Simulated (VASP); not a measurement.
# Ag (Pm-3m) in VASP: single point with r2SCAN

Aim: the single point of Ag with r2SCAN.

Everything below comes from runs of VASP 6.6.1. Logs are shortened: lines on timing, memory, paths and dates and some standing lists are left out, and cuts for length are marked.

## Step 1: The cell of the first run

It takes space group Pm-3m (No. 221, cubic). Conventional cell: a = 2.788 Å, b = 2.788 Å, c = 2.788 Å, α = 90.00°, β = 90.00°, γ = 90.00°. Ag (site symmetry m-3m) has 6 Ag at 2.79 Å within 3.7 Å.

This isn't the form of Ag at room conditions, which is fcc.

## Step 2: Single point, r2SCAN (21.66 Å³/atom)

The input, POSCAR:

```
Ag
1.0
    2.7876619696      0.0000000000      0.0000000000
    0.0000000000      2.7876619696      0.0000000000
    0.0000000000      0.0000000000      2.7876619696
Ag
1
Direct
    0.0000000000      0.0000000000      0.0000000000
```

The input, INCAR.step1:

```
SYSTEM = Ag
PREC     = Accurate       ! precision mode
ENCUT    = 550            ! plane-wave cutoff, eV
ISMEAR   = -1             ! smearing method
SIGMA    = 0.05           ! smearing width, eV
LREAL    = .False.        ! projectors in reciprocal space
LASPH    = .True.         ! aspherical terms in the spheres
NELM     = 120            ! most SCF steps
NBANDS   = 12             ! bands
GGA      = PE             ! functional
ALGO     = Normal         ! electronic algorithm
EDIFF    = 1E-5           ! SCF threshold, eV
LWAVE    = .True.         ! write WAVECAR
LCHARG   = .False.        ! write CHGCAR
GGA_COMPAT= .False.
```

The input, INCAR.step2:

```
SYSTEM = Ag
PREC     = Accurate       ! precision mode
ENCUT    = 550            ! plane-wave cutoff, eV
EDIFF    = 1E-6           ! SCF threshold, eV
ISMEAR   = -1             ! smearing method
SIGMA    = 0.05           ! smearing width, eV
LREAL    = .False.        ! projectors in reciprocal space
LASPH    = .True.         ! aspherical terms in the spheres
NELM     = 120            ! most SCF steps
ALGO     = Normal         ! electronic algorithm
ISIF     = 2              ! what is computed and relaxed
LWAVE    = .False.        ! write WAVECAR
LCHARG   = .False.        ! write CHGCAR
METAGGA  = R2SCAN         ! meta-GGA
LMIXTAU  = .True.       
NBANDS   = 12             ! bands
ISTART   = 1            
GGA_COMPAT= .False.
```

The input, KPOINTS:

```
Automatic mesh
0
Gamma
  12 12 12
  0 0 0
```

Potentials or basis: VASP PAW PBE potentials, release 64 (Ag).

Run with:

```
> cat potpaw_PBE.64/Ag/POTCAR > POTCAR
> cp INCAR.step1 INCAR
> mpirun -np 1 vasp_std > vasp.out
> cp INCAR.step2 INCAR
> mpirun -np 1 vasp_std > vasp.out
```

OUTCAR:

```text
SYSTEM = Ag
   PREC = Accurate
   ENCUT = 550
   EDIFF = 1E-6
   ISMEAR = -1
   LREAL = .False.
   LASPH = .True.
   NELM = 120
   ISIF = 2
   METAGGA = R2SCAN
   ISTART = 1

 ion  position               nearest neighbor table
   1  0.000  0.000  0.000-

  LATTYP: Found a simple cubic cell.
 ALAT       =     2.7876619696

  Lattice vectors:

 A1 = (   2.7876619696,   0.0000000000,   0.0000000000)
 A2 = (   0.0000000000,   2.7876619696,   0.0000000000)
 A3 = (   0.0000000000,   0.0000000000,   2.7876619696)

Analysis of symmetry for initial positions (statically):
=====================================================================
 Subroutine PRICEL returns:
 Original cell was already a primitive cell.

 Routine SETGRP: Setting up the symmetry group for a
 simple cubic supercell.

 Subroutine GETGRP returns: Found 48 space group operations
 (whereof 48 operations were pure point group operations)
 out of a pool of 48 trial point group operations.

The static configuration has the point symmetry O_h .

Analysis of symmetry for dynamics (positions and initial velocities):
=====================================================================
 Subroutine PRICEL returns:
 Original cell was already a primitive cell.

 Routine SETGRP: Setting up the symmetry group for a
 simple cubic supercell.

 Subroutine GETGRP returns: Found 48 space group operations
 (whereof 48 operations were pure point group operations)
 out of a pool of 48 trial point group operations.

The dynamic configuration has the point symmetry O_h .

 Subroutine INISYM returns: Found 48 space group operations
 (whereof 48 operations are pure point group operations),
 and found     1 'primitive' translations

----------------------------------------------------------------------------------------

                                     Primitive cell

  volume of cell :      21.6631

  direct lattice vectors                    reciprocal lattice vectors
     2.787661970  0.000000000  0.000000000     0.358723551  0.000000000  0.000000000
     0.000000000  2.787661970  0.000000000     0.000000000  0.358723551  0.000000000
     0.000000000  0.000000000  2.787661970     0.000000000  0.000000000  0.358723551

  length of vectors
     2.787661970  2.787661970  2.787661970     0.358723551  0.358723551  0.358723551

  position of ions in fractional coordinates (direct lattice)
     0.000000000  0.000000000  0.000000000

[... 81 lines left out ...]
   ISIF   =      2    stress and relaxation
   ISYM   =      2    0-nonsym 1-usesym 2-fastsym
   POTIM  = 0.5000    time-step for ionic-motion
   TEBEG  =    0.0;   TEEND  =   0.0 temperature during run
   PSTRESS=    0.0 pullay stress
   NELECT =      11.0000    total number of electrons
   NUPDOWN=      -1.0000    fix difference up-down
   EMIN   =  10.00;   EMAX   =-10.00  energy-range for DOS
   EFERMI =   0.00;   METHOD = LEGACY
   ISMEAR =    -1;   SIGMA  =   0.05  broadening in eV -4-tet -1-fermi 0-gaus
   EFERMI_NEDOS =   21; number of points for ismear=-14 and -15
   IALGO  =     38    algorithm
   IMIX   =      4    mixing-type and parameters
     AMIX     =   0.40;   BMIX     =  1.00
     AMIX_MAG =   1.60;   BMIX_MAG =  1.00
  volume/ion in A,a.u.               =      21.66       146.19
  Fermi-wavevector in a.u.,A,eV,Ry     =   1.306067  2.468110 23.208985  1.705812
  Thomas-Fermi vector in A             =   2.436894
   LORBIT       =      0    0 simple, 1 ext, 2 COOP (PROOUT), +10 PAW based schemes
   METAGGA = R2SCAN    functional components
   LHFCALC =     F    Hartree Fock is set to
   AEXX    =    0.0000 exact exchange contribution
   IVDW    =     0    specifies the selected vdW correction
   LEPSILON=     F    determine dielectric tensor
   LRPA    =     F    only Hartree local field effects (RPA)
 non-spin polarized calculation
  energy-cutoff  :      550.00
  volume of cell :       21.66
 maximum number of plane-waves:       655
 NGX is ok and might be reduce to    24
   NGX = 11   NGY = 11   NGZ = 11

 number of electron      11.0000005 magnetization

 Free energy of the ion-electron system (eV)
  ---------------------------------------------------
  ext. energy  EPLUGINS =         0.00000000
  ---------------------------------------------------
  free energy    TOTEN  =       -20.99114470 eV

  energy without entropy =      -20.98773798  energy(sigma->0) =      -20.98944134

 E-fermi :   5.4964     XC(G=0): -11.3114

 val. band max:        5.4574769179   @ k =   0.5000   0.0833   0.0000
 cond. band min:       5.5567156617   @ k =   0.3333   0.3333   0.1667
 fundamental gap:      0.0992387438
 Fermi energy:         5.4963670148

 k-point     1 :       0.0000    0.0000    0.0000
  band No.  band energies     occupation
      1      -0.7655      2.00000
      2      -0.3712      2.00000
      3      -0.3712      2.00000
      4       2.3711      2.00000
      5       2.3711      2.00000
      6       2.3711      2.00000
      7      19.5558      0.00000
      8      19.5558      0.00000
      9      19.5558      0.00000
     10      24.5194      0.00000
     11      24.5194      0.00000
     12      25.0150      0.00000
[... 331 lines left out ...]
 k-point    24 :       0.4167    0.3333    0.0000
  band No.  band energies     occupation
      1       0.0890      2.00000
      2       0.2497      2.00000
      3       1.6518      2.00000
      4       1.8232      2.00000
      5       2.1775      2.00000
      6       6.3120      0.00000
      7      10.0614      0.00000
      8      14.8856      0.00000
      9      18.1958      0.00000
     10      25.7825      0.00000
     11      27.2881      0.00000
     12      28.2615      0.00000

 [... further k-points ...]

------------------------ aborting loop because EDIFF is reached ----------------------------------------

  FORCE on cell =-STRESS in cart. coord.  units (eV):
  Direction    XX          YY          ZZ          XY          YZ          ZX
  --------------------------------------------------------------------------------------
  -------------------------------------------------------------------------------------
  Total       -0.6569515     -0.6569515     -0.6569515     -0.0000000     -0.0000000      0.0000000
  in kB      -48.5873894    -48.5873894    -48.5873894     -0.0000000     -0.0000000      0.0000000
  external PRESSURE =     -48.5873894 kB  Pullay stress =       0.0000000 kB

 VOLUME and BASIS-vectors are now :
 -----------------------------------------------------------------------------
  energy-cutoff  :      550.00
  volume of cell :       21.66
      direct lattice vectors                 reciprocal lattice vectors
     2.787661970  0.000000000  0.000000000     0.358723551  0.000000000  0.000000000
     0.000000000  2.787661970  0.000000000     0.000000000  0.358723551  0.000000000
     0.000000000  0.000000000  2.787661970     0.000000000  0.000000000  0.358723551

 POSITION                                       TOTAL-FORCE (eV/Angst)
 -----------------------------------------------------------------------------------
      0.00000      0.00000      0.00000         0.000000      0.000000      0.000000
 -----------------------------------------------------------------------------------
    total drift:                                0.000000      0.000000      0.000000

  FREE ENERGIE OF THE ION-ELECTRON SYSTEM (eV)
  ---------------------------------------------------
  free  energy   TOTEN  =       -20.9911447036 eV

  energy  without entropy=      -20.9877379800  energy(sigma->0) =      -20.98944134
```

OSZICAR.step1:

```text
N       E                     dE             d eps       ncg     rms          rms(c)
DAV:   1     0.539094090393E+02    0.53909E+02   -0.54633E+03  2024   0.835E+02
DAV:   2    -0.171490077419E+01   -0.55624E+02   -0.51973E+02  2324   0.190E+02
DAV:   3    -0.256005971231E+01   -0.84516E+00   -0.84477E+00  2328   0.251E+01
DAV:   4    -0.256326580370E+01   -0.32061E-02   -0.32060E-02  2280   0.159E+00
DAV:   5    -0.256330102294E+01   -0.35219E-04   -0.35219E-04  2292   0.153E-01    0.345E+00
DAV:   6    -0.238594551868E+01    0.17736E+00   -0.75682E-01  2196   0.754E+00    0.239E+00
DAV:   7    -0.238159355562E+01    0.43520E-02   -0.43643E-03  2204   0.642E-01    0.140E+00
DAV:   8    -0.237964221607E+01    0.19513E-02   -0.83688E-04  2216   0.224E-01    0.460E-02
DAV:   9    -0.237965485185E+01   -0.12636E-04   -0.11405E-05  2156   0.250E-02    0.127E-02
DAV:  10    -0.237966105254E+01   -0.62007E-05   -0.52449E-06  1556   0.202E-02
   1 F= -.23796611E+01 E0= -.23779296E+01  d E =-.346298E-02
```

Wall time 47 s (1 thread of Intel Xeon (Emerald Rapids), shared host); peak memory 0.16 GiB.

What came out:

* Free energy: -20.9911 eV
* Pressure: -4.9 GPa
* Band gap on the k mesh: zero (an odd number of electrons rules out a gap without spin polarisation)

Caveat: the cell stands under tension; the PAW data sets were made with another functional, which shifts forces and pressure a little.

The gap in the log of VASP goes by the Fermi energy; the results here count the filled bands.